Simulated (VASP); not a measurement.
CsBr, 16 atoms in the cell. The typed cell holds 16 atoms: a = 8.651 Å, b = 8.651 Å, c = 8.651 Å, α = 90.00°, β = 90.00°, γ = 90.00°. 

| Quantity | Value |
| --- | --- |
| Program | VASP 6.6.1 |
| Task | single point |
| Functional | PBE |
| Potentials or basis | VASP PAW PBE potentials, release 64 (Cs_sv, Br) |
| Cutoff | 400 eV |
| k mesh | 1 × 1 × 1 |
| Occupations | fermi-dirac, width 0.05 eV |
| Spin | no spin polarisation |
| Dipole correction | no |
| Further INCAR settings | ALGO = Normal; EDIFF = 1e-06; NBANDS = 78 |

Potentials or basis: VASP PAW PBE potentials, release 64 (Cs_sv, Br).

Launch:

```bash
$ cat potpaw_PBE.64/Cs_sv/POTCAR potpaw_PBE.64/Br/POTCAR > POTCAR
$ mpirun -np 1 vasp_gam > vasp.out
```

Hardware: 1 thread of Intel(R) Xeon(R) 6975P-C (Granite Rapids), with other jobs on the host.

Problem. Estimate the wall time of this run.

Solution. Run time: 37 s on 1 thread of Intel(R) Xeon(R) 6975P-C (Granite Rapids) (shared host), peak memory 0.4 GiB. Counts: scf iterations 14, k points 1.
